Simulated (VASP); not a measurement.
# DyC3 (P-6m2) in VASP: single point with PBE

Aim: the single point of DyC3 with PBE.

Program: VASP 6.6.1. These are calculated values, not measurements. Logs are shortened: lines on timing, memory, paths and dates and some standing lists are left out, and cuts for length are marked.

## 1. The cell of the first run

The structure is hexagonal, space group P-6m2 (No. 187). The conventional cell has a = 4.078 Å, b = 4.078 Å, c = 6.850 Å, α = 90.00°, β = 90.00°, γ = 120.00°. Dy (site symmetry 3m) has 18 C at 2.60 to 3.59 Å and 2 Dy at 3.32 to 3.53 Å within 3.6 Å. Within 1.7 Å of C (site symmetry 3m) lie 1 C at 1.30 Å. Within 1.9 Å of C (site symmetry mm2) lie 2 C at 1.44 Å. C (site symmetry -6m2) has 6 C at 2.44 Å and 6 Dy at 2.94 Å within 3.2 Å.

The cell was generated, and may not be a known phase.

## 2. Single point, PBE

File INCAR:

```
SYSTEM = DyC3
PREC = Accurate
ENCUT = 600
EDIFF = 1E-6
ISMEAR = 0
SIGMA = 0.2
LREAL = .FALSE.
LASPH = .TRUE.
NELM = 200
ALGO = Normal
ISIF = 2
LWAVE = .FALSE.
LCHARG = .TRUE.
GGA = PE
LELF = .TRUE.
LVHAR = .TRUE.
NBANDS = 42
GGA_COMPAT = .FALSE.
LMAXMIX = 6
```

File KPOINTS:

```
regular mesh
0
G
  4 4 2
  0 0 0
```

File POSCAR:

```
DyC3
1.0
    4.0778487759      0.0000000000      0.0000000000
   -2.0389243879      3.5315206327      0.0000000000
    0.0000000000      0.0000000000      6.8502461464
Dy C
2 6
Direct
    0.0000000000      0.0000000000      0.7577336874
    0.0000000000      0.0000000000      0.2422663126
    0.3333333333      0.6666666667      0.4048271657
    0.3333333333      0.6666666667      0.5951728343
    0.5490440492      0.4509559508      0.0000000000
    0.5490440492      0.0980880983      0.0000000000
    0.9019119017      0.4509559508      0.0000000000
    0.6666666667      0.3333333333      0.5000000000
```

Potentials or basis: VASP PAW PBE potentials, release 64 (Dy, C).

Command:

```
> cat potpaw_PBE.64/Dy/POTCAR potpaw_PBE.64/C/POTCAR > POTCAR
> mpirun -np 1 vasp_std > vasp.out
```

OUTCAR:

```text
SYSTEM = DyC3
   PREC = Accurate
   ENCUT = 600
   EDIFF = 1E-6
   ISMEAR = 0
   LREAL = .FALSE.
   LASPH = .TRUE.
   NELM = 200
   ISIF = 2
   GGA = PE

 ion  position               nearest neighbor table
   1  0.000  0.000  0.758-   4 2.60   4 2.60   4 2.60   7 2.65   6 2.65   5 2.65   5 2.65   7 2.65
                             6 2.65   2 3.32   2 3.53
   2  0.000  0.000  0.242-   3 2.60   3 2.60   3 2.60   7 2.65   6 2.65   5 2.65   5 2.65   7 2.65
                             6 2.65   1 3.32   1 3.53
   3  0.333  0.667  0.405-   4 1.30   2 2.60   2 2.60   2 2.60
   4  0.333  0.667  0.595-   3 1.30   1 2.60   1 2.60   1 2.60
   5  0.549  0.451  0.000-   6 1.44   7 1.44   1 2.65   2 2.65   1 2.65   2 2.65
   6  0.549  0.098  0.000-   5 1.44   7 1.44   1 2.65   2 2.65   1 2.65   2 2.65
   7  0.902  0.451  0.000-   5 1.44   6 1.44   1 2.65   2 2.65   1 2.65   2 2.65
   8  0.667  0.333  0.500-

  LATTYP: Found a hexagonal cell.
 ALAT       =     4.0778487759
 C/A-ratio  =     1.6798676270

  Lattice vectors:

 A1 = (   4.0778487759,   0.0000000000,   0.0000000000)
 A2 = (  -2.0389243879,   3.5315206327,   0.0000000000)
 A3 = (   0.0000000000,   0.0000000000,   6.8502461464)

Analysis of symmetry for initial positions (statically):
=====================================================================
 Subroutine PRICEL returns:
 Original cell was already a primitive cell.

 Routine SETGRP: Setting up the symmetry group for a
 hexagonal supercell.

 Subroutine GETGRP returns: Found 12 space group operations
 (whereof 12 operations were pure point group operations)
 out of a pool of 24 trial point group operations.

The static configuration has the point symmetry D_3h.

Analysis of symmetry for dynamics (positions and initial velocities):
=====================================================================
 Subroutine PRICEL returns:
 Original cell was already a primitive cell.

 Routine SETGRP: Setting up the symmetry group for a
 hexagonal supercell.

 Subroutine GETGRP returns: Found 12 space group operations
 (whereof 12 operations were pure point group operations)
 out of a pool of 24 trial point group operations.

The dynamic configuration has the point symmetry D_3h.

 Subroutine INISYM returns: Found 12 space group operations
 (whereof 12 operations are pure point group operations),
 and found     1 'primitive' translations

----------------------------------------------------------------------------------------

                                     Primitive cell

  volume of cell :      98.6504

  direct lattice vectors                    reciprocal lattice vectors
     4.077848776  0.000000000  0.000000000     0.245227338  0.141582070  0.000000000
    -2.038924388  3.531520633  0.000000000     0.000000000  0.283164139  0.000000000
     0.000000000  0.000000000  6.850246146     0.000000000  0.000000000  0.145980156

  length of vectors
     4.077848776  4.077848776  6.850246146     0.283164139  0.283164139  0.145980156

  position of ions in fractional coordinates (direct lattice)
     0.000000000  0.000000000  0.757733687
     0.000000000  0.000000000  0.242266313
     0.333333333  0.666666667  0.404827166
     0.333333333  0.666666667  0.595172834
     0.549044049  0.450955951  0.000000000
     0.549044049  0.098088098  0.000000000
     0.901911902  0.450955951  0.000000000
     0.666666667  0.333333333  0.500000000

  ion indices of the primitive-cell ions
   primitive index   ion index
                 1           1
                 2           2
                 3           3
                 4           4
                 5           5
                 6           6
                 7           7
                 8           8

----------------------------------------------------------------------------------------

 KPOINTS: regular mesh

Automatic generation of k-mesh.
 Grid dimensions read from file:
 generate k-points for:    4    4    2

 Generating k-lattice:

  Cartesian coordinates                     Fractional coordinates (reciprocal lattice)
     0.061306834  0.035395517  0.000000000     0.250000000 -0.000000000  0.000000000
     0.000000000  0.070791035  0.000000000     0.000000000  0.250000000  0.000000000
     0.000000000  0.000000000  0.072990078     0.000000000  0.000000000  0.500000000

  Length of vectors
     0.070791035  0.070791035  0.072990078

  Shift w.r.t. Gamma in fractional coordinates (k-lattice)
     0.000000000  0.000000000  0.000000000

 Subroutine IBZKPT returns following result:
 ===========================================

 Found      8 irreducible k-points:

 Following reciprocal coordinates:
            Coordinates               Weight
  0.000000  0.000000  0.000000      1.000000
  0.250000 -0.000000  0.000000      6.000000
  0.500000 -0.000000  0.000000      3.000000
  0.250000  0.250000  0.000000      6.000000
  0.000000  0.000000  0.500000      1.000000
  0.250000 -0.000000  0.500000      6.000000
  0.500000 -0.000000  0.500000      3.000000
  0.250000  0.250000  0.500000      6.000000
   k-points           NKPTS =      8   k-points in BZ     NKDIM =      8   number of bands    NBANDS=     42
   number of dos      NEDOS =    301   number of ions     NIONS =      8
   total plane-waves  NPLWV =  72576
   dimension x,y,z NGX =    36 NGY =   36 NGZ =   56
   dimension x,y,z NGXF=    72 NGYF=   72 NGZF=  112
   ions per type =               2   6
   NGX,Y,Z   is equivalent  to a cutoff of  14.68, 14.68, 13.59 a.u.
   NGXF,Y,Z  is equivalent  to a cutoff of  29.35, 29.35, 27.18 a.u.
 SYSTEM =  DyC3
   PREC   = accura    normal or accurate (medium, high low for compatibility)
   ISTART =      0    job   : 0-new  1-cont  2-samecut
   ICHARG =      2    charge: 1-file 2-atom 10-const
   ISPIN  =      1    spin polarized calculation?
   LNONCOLLINEAR =      F non collinear calculations
   LSORBIT =      F    spin-orbit coupling
   LASPH  =      T    aspherical Exc in radial PAW
   ENCUT  =  600.0 eV  44.10 Ry    6.64 a.u.   8.14  8.14 13.68*2*pi/ulx,y,z
   NELM   =    200;   NELMIN=  2; NELMDL= -5     # of ELM steps
   EDIFF  = 0.1E-05   stopping-criterion for ELM
   LREAL  =      F    real-space projection
   EDIFFG = 0.1E-04   stopping-criterion for IOM
   NSW    =      0    number of steps for IOM
   IBRION =     -1    ionic relax: 0-MD 1-quasi-New 2-CG
   NFREE  =      0    steps in history (QN), initial steepest desc. (CG)
   ISIF   =      2    stress and relaxation
   ISYM   =      2    0-nonsym 1-usesym 2-fastsym
   POTIM  = 0.5000    time-step for ionic-motion
   TEBEG  =    0.0;   TEEND  =   0.0 temperature during run
   PSTRESS=    0.0 pullay stress
   NELECT =      64.0000    total number of electrons
   NUPDOWN=      -1.0000    fix difference up-down
   EMIN   =  10.00;   EMAX   =-10.00  energy-range for DOS
   EFERMI =   0.00;   METHOD = LEGACY
   ISMEAR =     0;   SIGMA  =   0.20  broadening in eV -4-tet -1-fermi 0-gaus
   EFERMI_NEDOS =   21; number of points for ismear=-14 and -15
   IALGO  =     38    algorithm
   IMIX   =      4    mixing-type and parameters
     AMIX     =   0.40;   BMIX     =  1.00
     AMIX_MAG =   1.60;   BMIX_MAG =  1.00
  volume/ion in A,a.u.               =      12.33        83.22
  Fermi-wavevector in a.u.,A,eV,Ry     =   1.417213  2.678144 27.327204  2.008493
  Thomas-Fermi vector in A             =   2.538467
   LORBIT       =      0    0 simple, 1 ext, 2 COOP (PROOUT), +10 PAW based schemes
   GGA     = PE    functional components
   LHFCALC =     F    Hartree Fock is set to
   AEXX    =    0.0000 exact exchange contribution
   IVDW    =     0    specifies the selected vdW correction
   LEPSILON=     F    determine dielectric tensor
   LRPA    =     F    only Hartree local field effects (RPA)
 non-spin polarized calculation
 Gauss-broadening in eV      SIGMA  =   0.20
  energy-cutoff  :      600.00
  volume of cell :       98.65
 maximum number of plane-waves:      3310
 NGX is ok and might be reduce to    36

 number of electron      63.9999994 magnetization

 Free energy of the ion-electron system (eV)
  ---------------------------------------------------
  ext. energy  EPLUGINS =         0.00000000
  ---------------------------------------------------
  free energy    TOTEN  =       -54.56795744 eV

  energy without entropy =      -53.65947677  energy(sigma->0) =      -54.11371711

 E-fermi :   4.1673     XC(G=0): -11.3709

 val. band max:        4.1641864861   @ k =   0.0000   0.0000   0.5000
 cond. band min:       4.2050191710   @ k =   0.2500  -0.0000   0.0000
 fundamental gap:      0.0408326850
 Fermi energy:         4.1673305674

 k-point     1 :       0.0000    0.0000    0.0000
  band No.  band energies     occupation
      1     -40.5950      2.00000
      2     -40.5561      2.00000
      3     -17.5544      2.00000
      4     -16.7497      2.00000
      5     -16.7497      2.00000
      6     -16.6617      2.00000
[... 34 lines left out ...]
     41       6.0436      0.00000
     42       7.9561      0.00000

 k-point     2 :       0.2500   -0.0000    0.0000
  band No.  band energies     occupation
      1     -40.5909      2.00000
      2     -40.5524      2.00000
      3     -17.4548      2.00000
      4     -16.9691      2.00000
      5     -16.7819      2.00000
      6     -16.7607      2.00000
[... 34 lines left out ...]
     41       6.7976      0.00000
     42       7.0456      0.00000

 k-point     3 :       0.5000   -0.0000    0.0000
  band No.  band energies     occupation
      1     -40.5868      2.00000
      2     -40.5486      2.00000
      3     -17.3451      2.00000
      4     -17.1614      2.00000
      5     -16.8719      2.00000
      6     -16.8138      2.00000
[... 177 lines left out ...]
      4     -17.0585      2.00000
      5     -16.9486      2.00000
      6     -16.8656      2.00000
[... 34 lines left out ...]
     41       6.5845      0.00000
     42       7.8967      0.00000

 k-point     8 :       0.2500    0.2500    0.5000
  band No.  band energies     occupation
      1     -40.5753      2.00000
      2     -40.5602      2.00000
      3     -17.1518      2.00000
      4     -17.0152      2.00000
      5     -16.9024      2.00000
      6     -16.8606      2.00000
[... 34 lines left out ...]
     41       6.5528      0.00000
     42       7.8439      0.00000

------------------------ aborting loop because EDIFF is reached ----------------------------------------

  FORCE on cell =-STRESS in cart. coord.  units (eV):
  Direction    XX          YY          ZZ          XY          YZ          ZX
  --------------------------------------------------------------------------------------
  -------------------------------------------------------------------------------------
  Total       -2.7261628     -2.7261628      0.2550258     -0.0000000      0.0000000      0.0000000
  in kB      -44.2754859    -44.2754859      4.1418626     -0.0000000      0.0000000      0.0000000
  external PRESSURE =     -28.1363697 kB  Pullay stress =       0.0000000 kB

 VOLUME and BASIS-vectors are now :
 -----------------------------------------------------------------------------
  energy-cutoff  :      600.00
  volume of cell :       98.65
      direct lattice vectors                 reciprocal lattice vectors
     4.077848776  0.000000000  0.000000000     0.245227338  0.141582070  0.000000000
    -2.038924388  3.531520633  0.000000000     0.000000000  0.283164139  0.000000000
     0.000000000  0.000000000  6.850246146     0.000000000  0.000000000  0.145980156

 POSITION                                       TOTAL-FORCE (eV/Angst)
 -----------------------------------------------------------------------------------
      0.00000      0.00000      5.19066         0.000000     -0.000000      0.304528
      0.00000      0.00000      1.65958         0.000000      0.000000     -0.304528
     -0.00000      2.35435      2.77317         0.000000      0.000000     -0.431047
     -0.00000      2.35435      4.07708         0.000000      0.000000      0.431047
      1.31945      1.59256      0.00000         0.035555     -0.020528     -0.000000
      2.03892      0.34640      0.00000         0.000000      0.041056     -0.000000
      2.75840      1.59256      0.00000        -0.035555     -0.020528     -0.000000
      2.03892      1.17717      3.42512         0.000000      0.000000      0.000000
 -----------------------------------------------------------------------------------
    total drift:                                0.000000     -0.000000      0.000000

  FREE ENERGIE OF THE ION-ELECTRON SYSTEM (eV)
  ---------------------------------------------------
  free  energy   TOTEN  =       -54.5679574447 eV

  energy  without entropy=      -53.6594767740  energy(sigma->0) =      -54.11371711
```

Wall time 4.7 min (1 thread of Intel Xeon 8481C, shared host); peak memory 0.27 GiB.

What came out:

```
Free energy            : -54.5680 eV
Pressure               : -2.8 GPa
Largest force          : 0.431 eV/Å
Band gap on the k mesh : zero (bands 32 and 33 overlap by 0.01 eV)
```

Forces on the atoms (eV/Å):
```
Dy   0.000  0.000  0.305
Dy   0.000  0.000 -0.305
C    0.000  0.000 -0.431
C    0.000  0.000  0.431
C    0.036 -0.021  0.000
C    0.000  0.041  0.000
C   -0.036 -0.021  0.000
C    0.000  0.000  0.000
```

Levels at points of the mesh, in eV from the Fermi level:
| k point | band 31 | band 32 | band 33 | band 34 | band 35 | band 36 | band 37 | band 38 |
| --- | --- | --- | --- | --- | --- | --- | --- | --- |
| (0.00, 0.00, 0.00) | -0.06 | -0.05 | -0.03 | -0.03 | 0.05 | 0.05 | 0.11 | 0.49 |
| (0.50, 0.00, 0.00) | -0.05 | -0.05 | -0.04 | -0.02 | 0.15 | 0.28 | 1.05 | 1.20 |
| (0.00, 0.00, 0.50) | -0.06 | -0.05 | 0.00 | 0.00 | 0.17 | 0.25 | 0.25 | 0.75 |
| (0.50, 0.00, 0.50) | -0.09 | -0.08 | -0.05 | -0.05 | 0.24 | 0.34 | 0.60 | 1.67 |

Caveat: the k points lie up to 0.46 Å⁻¹ apart; spin-orbit coupling is left out, which moves the levels of the heavy elements; semilocal functionals describe open f shells poorly, which spoils levels, moments and volumes.

The gap in the log of VASP goes by the Fermi energy; the results here count the filled bands.